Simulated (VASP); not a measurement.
# Ge (Pm-3m) in VASP: notebook, part 3 of 3

VASP 6.6.1. The steps go on from the part before.

## (6) Electric field gradients, PBE (volume scaled by 1.04)

File INCAR:

```
SYSTEM = Ge
PREC = Accurate
ENCUT = 520
EDIFF = 1E-8
ISMEAR = -1
SIGMA = 0.05
LREAL = .False.
LASPH = .True.
NELM = 80
ALGO = Normal
ISIF = 2
LWAVE = .False.
LCHARG = .False.
GGA = PE
LEFG = .True.
NBANDS = 13
```

File KPOINTS:

```
Automatic mesh
0
Gamma
  13 13 13
  0 0 0
```

File POSCAR:

```
Ge
1.0
    2.7477632042      0.0000000000      0.0000000000
    0.0000000000      2.7477632042      0.0000000000
    0.0000000000      0.0000000000      2.7477632042
Ge
1
Direct
    0.0000000000      0.0000000000      0.0000000000
```

Potentials or basis: VASP PAW PBE potentials, release 64 (Ge_d).

Launch:

```sh
cat potpaw_PBE.64/Ge_d/POTCAR > POTCAR
mpirun -np 1 vasp_std > vasp.out
```

OUTCAR:

```text
SYSTEM = Ge
   PREC = Accurate
   ENCUT = 520
   EDIFF = 1E-8
   ISMEAR = -1
   LREAL = .False.
   LASPH = .True.
   NELM = 80
   ISIF = 2
   GGA = PE

 ion  position               nearest neighbor table
   1  0.000  0.000  0.000-

  LATTYP: Found a simple cubic cell.
 ALAT       =     2.7477632042

  Lattice vectors:

 A1 = (   2.7477632042,   0.0000000000,   0.0000000000)
 A2 = (   0.0000000000,   2.7477632042,   0.0000000000)
 A3 = (   0.0000000000,   0.0000000000,   2.7477632042)

Analysis of symmetry for initial positions (statically):
=====================================================================
 Subroutine PRICEL returns:
 Original cell was already a primitive cell.

 Routine SETGRP: Setting up the symmetry group for a
 simple cubic supercell.

 Subroutine GETGRP returns: Found 48 space group operations
 (whereof 48 operations were pure point group operations)
 out of a pool of 48 trial point group operations.

[... 561 lines left out ...]

 VOLUME and BASIS-vectors are now :
 -----------------------------------------------------------------------------
  energy-cutoff  :      520.00
  volume of cell :       20.75
      direct lattice vectors                 reciprocal lattice vectors
     2.747763204  0.000000000  0.000000000     0.363932379  0.000000000  0.000000000
     0.000000000  2.747763204  0.000000000     0.000000000  0.363932379  0.000000000
     0.000000000  0.000000000  2.747763204     0.000000000  0.000000000  0.363932379

 POSITION                                       TOTAL-FORCE (eV/Angst)
 -----------------------------------------------------------------------------------
      0.00000      0.00000      0.00000         0.000000      0.000000      0.000000
 -----------------------------------------------------------------------------------
    total drift:                                0.000000      0.000000      0.000000

  FREE ENERGIE OF THE ION-ELECTRON SYSTEM (eV)
  ---------------------------------------------------
  free  energy   TOTEN  =        -4.2742847725 eV

  energy  without entropy=       -4.2699771813  energy(sigma->0) =       -4.27213098

 Electric field gradients (V/A^2)
---------------------------------------------------------------------
 ion       V_xx      V_yy      V_zz      V_xy      V_xz      V_yz
---------------------------------------------------------------------
   1       0.000     0.000    -0.000    -0.000    -0.000    -0.000
---------------------------------------------------------------------

 Electric field gradients after diagonalization (V/A^2)
 (convention: |V_zz| > |V_xx| > |V_yy|)
----------------------------------------------------------------------
 ion       V_xx      V_yy      V_zz     asymmetry (V_yy - V_xx)/ V_zz
----------------------------------------------------------------------
   1       0.000     0.000    -0.000       0.121
----------------------------------------------------------------------

           NMR quadrupolar parameters

 Cq : quadrupolar parameter    Cq=e*Q*V_zz/h
 eta: asymmetry parameters     (V_yy - V_xx)/ V_zz
 Q  : nuclear electric quadrupole moment in mb (millibarn)
----------------------------------------------------------------------
 ion       Cq(MHz)       eta       Q (mb)
----------------------------------------------------------------------
   1      -0.000       0.121       1.000
----------------------------------------------------------------------
```

OSZICAR:

```text
N       E                     dE             d eps       ncg     rms          rms(c)
DAV:   1     0.639967349964E+02    0.63997E+02   -0.71587E+03  2340   0.289E+03
DAV:   2     0.178102541343E+01   -0.62216E+02   -0.59440E+02  2329   0.418E+02
DAV:   3    -0.418126301059E+01   -0.59623E+01   -0.59321E+01  2429   0.741E+01
DAV:   4    -0.427577718131E+01   -0.94514E-01   -0.94493E-01  2549   0.101E+01
DAV:   5    -0.427683573809E+01   -0.10586E-02   -0.10585E-02  2504   0.119E+00    0.128E+00
DAV:   6    -0.427420140573E+01    0.26343E-02   -0.59884E-03  2694   0.169E+00    0.736E-01
DAV:   7    -0.427426771589E+01   -0.66310E-04   -0.44386E-03  2664   0.121E+00    0.766E-02
DAV:   8    -0.427428782241E+01   -0.20107E-04   -0.70942E-04  2609   0.598E-01    0.311E-02
DAV:   9    -0.427428499227E+01    0.28301E-05   -0.28116E-05  2709   0.109E-01    0.519E-03
DAV:  10    -0.427428500488E+01   -0.12610E-07   -0.85425E-07  2369   0.105E-02    0.122E-03
DAV:  11    -0.427428477756E+01    0.22732E-06   -0.13558E-07  2604   0.377E-03    0.160E-04
DAV:  12    -0.427428477249E+01    0.50672E-08   -0.15081E-09  1767   0.689E-04
   1 F= -.42742848E+01 E0= -.42721310E+01  d E =-.430759E-02
```

stdout:

```text
POSCAR found type information on POSCAR Ge
 POSCAR found :  1 types and       1 ions
 scaLAPACK will be used
 LDA part: xc-table for (Slater+PW92), standard interpolation
 POSCAR, INCAR and KPOINTS ok, starting setup
 FFT: planning ... GRIDC
 FFT: planning ... GRID_SOFT
 FFT: planning ... GRID
 WAVECAR not read
 entering main loop
ion   1
```

Wall time 25 s (1 thread of Intel Xeon 8259CL, shared host); peak memory 0.14 GiB.

What came out:

- Free energy: -4.2743 eV
- Pressure: -2.4 GPa
- Band gap on the k mesh: zero (band 7 reaches 11.87 eV, above the bottom of band 8 at 3.34 eV)

Caveat: without QUAD_EFG the Cq values of the log hold for a quadrupole moment of 1 mb, not for the nuclei.

## (7) The runs side by side

| cell | gap on the mesh (eV) | pressure (GPa) |
| --- | --- | --- |
| a = 2.675 Å, 1 atom | none | 3.0 |
| a = 2.694 Å, 1 atom | none | 1.5 |
| a = 2.712 Å, 1 atom | none | 0.0 |
| a = 2.730 Å, 1 atom | none | -1.2 |
| a = 2.748 Å, 1 atom | none | -2.4 |

Alike in all rows: task electric field gradients; level PBE; potentials or basis VASP PAW PBE potentials, release 64 (Ge_d); no spin polarisation; k mesh 13 × 13 × 13; cutoff (eV) 520; smearing fermi-dirac 0.05 eV.

Absolute energies hang on the potentials; compare differences alone.
